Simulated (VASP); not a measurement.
# Ni (P6/mmm) in VASP: further runs

Ni is run at these levels: PBE; tasks: single point, relaxation of cell and atoms.

All numbers are computed with VASP 6.6.1; they aren't measurements. Logs are shortened: lines on timing, memory, paths and dates and some standing lists are left out, and cuts for length are marked.

### Step 1. The cell of the first run

It takes space group P6/mmm (No. 191, hexagonal). Conventional cell: a = 3.721 Å, b = 3.721 Å, c = 2.239 Å, α = 90.00°, β = 90.00°, γ = 120.00°. Ni (site symmetry 6/mmm) has 14 Ni at 2.24 to 2.42 Å within 3.0 Å. Ni (site symmetry -6m2) has 11 Ni at 2.15 to 2.42 Å within 2.8 Å.

This isn't the form of Ni at room conditions, which is fcc.

### Step 2. Single point, PBE, collinear spin, ferromagnetic start

Input file INCAR:

```
  ALGO = Normal
  EDIFF = 1E-7
  ENCUT = 520
  GGA = PE
  ISIF = 2
  ISMEAR = -1
  ISPIN = 2
  LASPH = T
  LCHARG = F
  LMAXMIX = 4
  LORBIT = 11
  LREAL = F
  LWAVE = F
  MAGMOM = 1 1 1
  NBANDS = 26
  NELM = 150
  PREC = Accurate
  SIGMA = 0.08
```

Input file KPOINTS:

```
k-points
0
Gamma
  10 10 14
```

Input file POSCAR:

```
Ni
1.0
    3.7210581448      0.0000000000      0.0000000000
   -1.8605290724      3.2225308823      0.0000000000
    0.0000000000      0.0000000000      2.2385824974
Ni
3
Direct
    0.0000000000      0.0000000000      0.0000000000
    0.3333333333      0.6666666667      0.5000000000
    0.6666666667      0.3333333333      0.5000000000
```

Potentials or basis: VASP PAW PBE potentials, release 64 (Ni).

The run is started by

```
$ cat potpaw_PBE.64/Ni/POTCAR > POTCAR
$ mpirun -np 1 vasp_std > vasp.out
```

OUTCAR:

```text
EDIFF = 1E-7
   ENCUT = 520
   GGA = PE
   ISIF = 2
   ISMEAR = -1
   ISPIN = 2
   LASPH = T
   LORBIT = 11
   LREAL = F
   NELM = 150
   PREC = Accurate

 ion  position               nearest neighbor table
   1  0.000  0.000  0.000-   2 2.42   3 2.42   2 2.42   3 2.42   2 2.42   2 2.42   3 2.42   3 2.42
                             3 2.42   3 2.42   2 2.42   2 2.42
   2  0.333  0.667  0.500-   3 2.15   3 2.15   3 2.15   1 2.42   1 2.42   1 2.42   1 2.42   1 2.42
                             1 2.42
   3  0.667  0.333  0.500-   2 2.15   2 2.15   2 2.15   1 2.42   1 2.42   1 2.42   1 2.42   1 2.42
                             1 2.42

  LATTYP: Found a hexagonal cell.
 ALAT       =     3.7210581448
 C/A-ratio  =     0.6015983654

  Lattice vectors:

 A1 = (   3.7210581448,   0.0000000000,   0.0000000000)
 A2 = (  -1.8605290724,   3.2225308823,   0.0000000000)
 A3 = (   0.0000000000,   0.0000000000,   2.2385824974)

Analysis of symmetry for initial positions (statically):
=====================================================================
 Subroutine PRICEL returns:
 Original cell was already a primitive cell.

 Routine SETGRP: Setting up the symmetry group for a
 hexagonal supercell.

 Subroutine GETGRP returns: Found 24 space group operations
 (whereof 24 operations were pure point group operations)
 out of a pool of 24 trial point group operations.

The static configuration has the point symmetry D_6h.

Analysis of symmetry for dynamics (positions and initial velocities):
=====================================================================
 Subroutine PRICEL returns:
 Original cell was already a primitive cell.

 Routine SETGRP: Setting up the symmetry group for a
 hexagonal supercell.

 Subroutine GETGRP returns: Found 24 space group operations
 (whereof 24 operations were pure point group operations)
 out of a pool of 24 trial point group operations.

The dynamic configuration has the point symmetry D_6h.

Analysis of structural, dynamic, and magnetic symmetry:
=====================================================================
 Subroutine PRICEL returns:
 Original cell was already a primitive cell.

 Routine SETGRP: Setting up the symmetry group for a
 hexagonal supercell.

 Subroutine GETGRP returns: Found 24 space group operations
 (whereof 24 operations were pure point group operations)
 out of a pool of 24 trial point group operations.

The overall configuration has the point symmetry D_6h.

 Subroutine INISYM returns: Found 24 space group operations
 (whereof 24 operations are pure point group operations),
 and found     1 'primitive' translations

----------------------------------------------------------------------------------------

                                     Primitive cell

  volume of cell :      26.8433

  direct lattice vectors                    reciprocal lattice vectors
     3.721058145  0.000000000  0.000000000     0.268740762  0.155157551  0.000000000
    -1.860529072  3.222530882  0.000000000     0.000000000  0.310315102  0.000000000
     0.000000000  0.000000000  2.238582497     0.000000000  0.000000000  0.446711256

  length of vectors
     3.721058145  3.721058145  2.238582497     0.310315102  0.310315102  0.446711256

  position of ions in fractional coordinates (direct lattice)
     0.000000000  0.000000000  0.000000000
     0.333333333  0.666666667  0.500000000
     0.666666667  0.333333333  0.500000000

  ion indices of the primitive-cell ions
   primitive index   ion index
                 1           1
                 2           2
                 3           3

----------------------------------------------------------------------------------------

 KPOINTS: k-points

Automatic generation of k-mesh.
 Grid dimensions read from file:
 generate k-points for:   10   10   14

 Generating k-lattice:

  Cartesian coordinates                     Fractional coordinates (reciprocal lattice)
     0.026874076  0.015515755  0.000000000     0.100000000 -0.000000000  0.000000000
     0.000000000  0.031031510  0.000000000     0.000000000  0.100000000  0.000000000
     0.000000000  0.000000000  0.031907947     0.000000000  0.000000000  0.071428571

  Length of vectors
     0.031031510  0.031031510  0.031907947

  Shift w.r.t. Gamma in fractional coordinates (k-lattice)
     0.000000000  0.000000000  0.000000000

 Subroutine IBZKPT returns following result:
 ===========================================

 Found    112 irreducible k-points:

 Following reciprocal coordinates:
            Coordinates               Weight
  0.000000  0.000000  0.000000      1.000000
  0.100000  0.000000  0.000000      6.000000
  0.200000  0.000000  0.000000      6.000000
  0.300000  0.000000  0.000000      6.000000
  0.400000  0.000000  0.000000      6.000000
  0.500000  0.000000  0.000000      3.000000
[... 16 lines left out ...]
  0.300000  0.100000  0.071429     24.000000
  0.400000  0.100000  0.071429     24.000000
 [... further k-points ...]
   k-points           NKPTS =    112   k-points in BZ     NKDIM =    112   number of bands    NBANDS=     26
   number of dos      NEDOS =    301   number of ions     NIONS =      3
   total plane-waves  NPLWV =  14112
   dimension x,y,z NGX =    28 NGY =   28 NGZ =   18
   dimension x,y,z NGXF=    56 NGYF=   56 NGZF=   36
   ions per type =               3
   NGX,Y,Z   is equivalent  to a cutoff of  12.51, 12.51, 13.37 a.u.
   NGXF,Y,Z  is equivalent  to a cutoff of  25.02, 25.02, 26.74 a.u.
 SYSTEM =  unknown system
   PREC   = accura    normal or accurate (medium, high low for compatibility)
   ISTART =      0    job   : 0-new  1-cont  2-samecut
   ICHARG =      2    charge: 1-file 2-atom 10-const
   ISPIN  =      2    spin polarized calculation?
   LNONCOLLINEAR =      F non collinear calculations
   LSORBIT =      F    spin-orbit coupling
   LASPH  =      T    aspherical Exc in radial PAW
   ENCUT  =  520.0 eV  38.22 Ry    6.18 a.u.   6.92  6.92  4.16*2*pi/ulx,y,z
   NELM   =    150;   NELMIN=  2; NELMDL= -5     # of ELM steps
   EDIFF  = 0.1E-06   stopping-criterion for ELM
   LREAL  =      F    real-space projection
   EDIFFG = 0.1E-05   stopping-criterion for IOM
   NSW    =      0    number of steps for IOM
   IBRION =     -1    ionic relax: 0-MD 1-quasi-New 2-CG
   NFREE  =      0    steps in history (QN), initial steepest desc. (CG)
   ISIF   =      2    stress and relaxation
   ISYM   =      2    0-nonsym 1-usesym 2-fastsym
   POTIM  = 0.5000    time-step for ionic-motion
   TEBEG  =    0.0;   TEEND  =   0.0 temperature during run
   PSTRESS=    0.0 pullay stress
   NELECT =      30.0000    total number of electrons
   NUPDOWN=      -1.0000    fix difference up-down
   EMIN   =  10.00;   EMAX   =-10.00  energy-range for DOS
   EFERMI =   0.00;   METHOD = LEGACY
   ISMEAR =    -1;   SIGMA  =   0.08  broadening in eV -4-tet -1-fermi 0-gaus
   EFERMI_NEDOS =   21; number of points for ismear=-14 and -15
   IALGO  =     38    algorithm
   IMIX   =      4    mixing-type and parameters
     AMIX     =   0.40;   BMIX     =  1.00
     AMIX_MAG =   1.60;   BMIX_MAG =  1.00
  volume/ion in A,a.u.               =       8.95        60.38
  Fermi-wavevector in a.u.,A,eV,Ry     =   1.698907  3.210469 39.270308  2.886286
  Thomas-Fermi vector in A             =   2.779321
   LORBIT       =     11    0 simple, 1 ext, 2 COOP (PROOUT), +10 PAW based schemes
   GGA     = PE    functional components
   LHFCALC =     F    Hartree Fock is set to
   AEXX    =    0.0000 exact exchange contribution
   IVDW    =     0    specifies the selected vdW correction
   LEPSILON=     F    determine dielectric tensor
   LRPA    =     F    only Hartree local field effects (RPA)
 spin polarized calculation
  energy-cutoff  :      520.00
  volume of cell :       26.84
 maximum number of plane-waves:       739
 NGX is ok and might be reduce to    28

 number of electron      29.9999988 magnetization       1.4070427

 Free energy of the ion-electron system (eV)
  ---------------------------------------------------
  ext. energy  EPLUGINS =         0.00000000
  ---------------------------------------------------
  free energy    TOTEN  =       -14.98388625 eV

  energy without entropy =      -14.87472899  energy(sigma->0) =      -14.92930762

 E-fermi :  12.4202     XC(G=0): -14.4397

 val. band max:       12.4175796503   @ k =   0.1000   0.1000   0.4286
 cond. band min:      12.4225489012   @ k =   0.5000   0.0000   0.1429
 fundamental gap:      0.0049692509
 Fermi energy:        12.4202211648

 spin component 1

 k-point     1 :       0.0000    0.0000    0.0000
  band No.  band energies     occupation
      1       2.0095      1.00000
      2       7.0660      1.00000
      3       8.5389      1.00000
      4       8.5389      1.00000
      5       8.5454      1.00000
      6       8.5454      1.00000
[... 18 lines left out ...]
     25      40.3328      0.00000
     26      41.7734      0.00000
[... 644 lines left out ...]
      4       8.3326      1.00000
      5       8.4376      1.00000
      6       8.6393      1.00000
[... 18 lines left out ...]
     25      34.2280      0.00000
     26      35.6261      0.00000

 [... further k-points ...]

 spin component 2

 k-point     1 :       0.0000    0.0000    0.0000
  band No.  band energies     occupation
      1       2.0044      1.00000
      2       7.4373      1.00000
      3       8.8932      1.00000
      4       8.8932      1.00000
      5       8.9129      1.00000
      6       8.9129      1.00000
[... 18 lines left out ...]
     25      40.2561      0.00000
     26      41.7030      0.00000
[... 644 lines left out ...]
      4       8.7735      1.00000
      5       8.8944      1.00000
      6       9.0881      1.00000
[... 18 lines left out ...]
     25      34.2965      0.00000
     26      35.7193      0.00000

 [... further k-points ...]

------------------------ aborting loop because EDIFF is reached ----------------------------------------

  FORCE on cell =-STRESS in cart. coord.  units (eV):
  Direction    XX          YY          ZZ          XY          YZ          ZX
  --------------------------------------------------------------------------------------
  -------------------------------------------------------------------------------------
  Total       11.4153507     11.4153507     11.3478739      0.0000000     -0.0000000     -0.0000000
  in kB      681.3389098    681.3389098    677.3114756      0.0000000     -0.0000000     -0.0000000
  external PRESSURE =     679.9964317 kB  Pullay stress =       0.0000000 kB

 VOLUME and BASIS-vectors are now :
 -----------------------------------------------------------------------------
  energy-cutoff  :      520.00
  volume of cell :       26.84
      direct lattice vectors                 reciprocal lattice vectors
     3.721058145  0.000000000  0.000000000     0.268740762  0.155157551  0.000000000
    -1.860529072  3.222530882  0.000000000     0.000000000  0.310315102  0.000000000
     0.000000000  0.000000000  2.238582497     0.000000000  0.000000000  0.446711256

 POSITION                                       TOTAL-FORCE (eV/Angst)
 -----------------------------------------------------------------------------------
      0.00000      0.00000      0.00000        -0.000000      0.000000      0.000000
     -0.00000      2.14835      1.11929         0.000000      0.000000      0.000000
      1.86053      1.07418      1.11929         0.000000     -0.000000      0.000000
 -----------------------------------------------------------------------------------
    total drift:                               -0.000000      0.000000     -0.000000

  FREE ENERGIE OF THE ION-ELECTRON SYSTEM (eV)
  ---------------------------------------------------
  free  energy   TOTEN  =       -14.9838862524 eV

  energy  without entropy=      -14.8747289872  energy(sigma->0) =      -14.92930762

 total charge

# of ion       s       p       d       tot
------------------------------------------
    1        0.573   0.679   8.437   9.689
    2        0.607   0.707   8.478   9.792
    3        0.607   0.707   8.478   9.792
--------------------------------------------------
tot          1.787   2.093  25.394  29.273

 magnetization (x)

# of ion       s       p       d       tot
------------------------------------------
    1       -0.002  -0.020   0.497   0.474
    2       -0.005  -0.018   0.482   0.459
    3       -0.005  -0.018   0.482   0.459
--------------------------------------------------
tot         -0.012  -0.057   1.460   1.392
```

Run time: 6 min. Hardware: 1 thread of Intel Xeon 8259CL, shared host; peak memory 0.23 GiB.

What came out:

```
Free energy                                           : -14.9839 eV
Pressure                                              : 68.0 GPa
Net moment                                            : 1.41 μB per cell
Site moments                                          : Ni +0.47, +0.46 (each value once) μB
Valence electrons inside the program's atomic spheres : Ni 9.69, 9.79 (each value once)
```

Levels at points of the mesh, in eV from the Fermi level:
Spin up:
```csv
k point,band 13,band 14,band 15,band 16,band 17,band 18,band 19,band 20
"(0.00, 0.00, 0.00)",-1.68,-1.68,-0.23,-0.23,7.11,7.11,7.13,7.13
"(0.50, 0.00, 0.00)",-0.64,-0.63,-0.58,-0.54,-0.23,-0.20,7.91,17.49
"(0.00, 0.00, 0.50)",-0.56,-0.56,0.28,1.41,2.44,11.28,11.82,11.82
"(0.50, 0.00, 0.50)",-0.66,-0.34,-0.01,1.97,2.39,6.22,7.21,9.93
```
Spin down:
```
           k point  band 12  band 13  band 14  band 15  band 16  band 17
(0.00, 0.00, 0.00)    -1.23    -1.15    -1.15     0.31     0.31     7.34
(0.50, 0.00, 0.00)    -0.39    -0.22    -0.11    -0.08    -0.06     0.03
(0.00, 0.00, 0.50)    -0.21     0.05     0.05     0.85     1.84     2.82
(0.50, 0.00, 0.50)    -0.43    -0.14     0.21     0.59     2.11     2.69
```

Caveat: the cell stands under pressure.

### Step 3. Relaxation of cell and atoms, PBE, collinear spin, ferromagnetic start, target pressure 69 GPa, at which the enthalpy is minimised

Input file INCAR:

```
SYSTEM = Ni
PREC = Accurate ; ENCUT = 600
EDIFF = 1E-6 ; ISMEAR = -1
SIGMA = 0.08 ; LREAL = .FALSE.
LASPH = .TRUE. ; NELM = 150
ALGO = Normal ; ISIF = 3
LWAVE = .FALSE. ; LCHARG = .FALSE.
ISPIN = 2 ; MAGMOM = 1 1 1
LORBIT = 11 ; LMAXMIX = 4
GGA = PE ; IBRION = 2
NSW = 32 ; EDIFFG = -0.005
PSTRESS = 690.0
```

Input file KPOINTS:

```
regular mesh
0
G
  10 10 14
  0 0 0
```

Input file POSCAR:

```
Ni
1.0
    3.7212832257      0.0000000000      0.0000000000
   -1.8606416129      3.2227258081      0.0000000000
    0.0000000000      0.0000000000      2.2380620887
Ni
3
Direct
    0.0000000000      0.0000000000      0.0000000000
    0.3333333333      0.6666666667      0.5000000000
    0.6666666667      0.3333333333      0.5000000000
```

Potentials or basis: VASP PAW PBE potentials, release 64 (Ni).

The run is started by

```
$ cat potpaw_PBE.64/Ni/POTCAR > POTCAR
$ mpirun -np 1 vasp_std > vasp.out
```

Run time: 7.9 min. Hardware: 1 thread of Intel Xeon Platinum 8488C (Sapphire Rapids), shared host; peak memory 0.25 GiB.

It converged, with:

```
Free energy                                                : -14.9533 eV
Relaxed volume                                             : 8.92 Å³/atom
Relaxed cell                                               : a = 3.719 Å, b = 3.719 Å, c = 2.235 Å, α = 90.00°, β = 90.00°, γ = 120.00°
Space group after relaxing (to 0.1 Å)                      : P6/mmm (No. 191)
Energy change on relaxing (the run minimises the enthalpy) : +9.5 meV/atom
Ionic steps                                                : 12
Pressure after relaxing                                    : 69.1 GPa
Net moment                                                 : 1.40 μB per cell
Site moments                                               : Ni +0.47, +0.45 (each value once) μB
Valence electrons inside the program's atomic spheres      : Ni 9.70, 9.80 (each value once)
```

Step by step:
```tsv
step	energy change (eV)	largest force (eV/Å)	pressure (GPa)	volume (Å³)
1	0.0000	0.0000	67.96	26.84
2	0.0985	0.0000	71.95	26.61
3	0.0257	0.0000	69.06	26.78
4	0.0246	0.0000	68.91	26.78
5	0.0252	0.0000	69.23	26.78
6	0.0070	0.0000	68.19	26.82
7	0.0225	0.0000	68.93	26.79
8	0.0229	0.0000	69.12	26.79
9	0.0226	0.0000	68.78	26.79
10	0.0228	0.0000	68.88	26.79
11	0.0228	0.0000	68.91	26.79
12	0.0286	0.0000	69.07	26.77
```

Final structure:
```
Ni
1.0
     3.71877    0.00000    0.00000
    -1.85939    3.22055    0.00000
     0.00000    0.00000    2.23550
Ni
3
Cartesian
  0.0000 0.0000 0.0000
  0.0000 2.1470 1.1177
  1.8594 1.0735 1.1177
```

Levels at points of the mesh, in eV from the Fermi level:
Spin up:
| k point | band 14 | band 15 | band 16 | band 17 | band 18 | band 19 |
| --- | --- | --- | --- | --- | --- | --- |
| (0.00, 0.00, 0.00) | -1.68 | -0.23 | -0.23 | 7.12 | 7.12 | 7.14 |
| (0.50, 0.00, 0.00) | -0.63 | -0.58 | -0.54 | -0.23 | -0.21 | 7.93 |
| (0.00, 0.00, 0.50) | -0.56 | 0.29 | 1.42 | 2.46 | 11.30 | 11.84 |
| (0.50, 0.00, 0.50) | -0.34 | 0.00 | 1.97 | 2.41 | 6.23 | 7.25 |
Spin down:
```csv
k point,band 11,band 12,band 13,band 14,band 15,band 16,band 17,band 18
"(0.00, 0.00, 0.00)",-1.23,-1.23,-1.15,-1.15,0.31,0.31,7.35,7.35
"(0.50, 0.00, 0.00)",-1.03,-0.39,-0.23,-0.11,-0.08,-0.06,0.03,0.37
"(0.00, 0.00, 0.50)",-0.21,-0.21,0.05,0.05,0.86,1.85,2.84,11.34
"(0.50, 0.00, 0.50)",-1.06,-0.43,-0.14,0.21,0.59,2.12,2.70,6.45
```

Caveat: the cell is relaxed towards a set pressure, so the run minimises the enthalpy, not the energy.
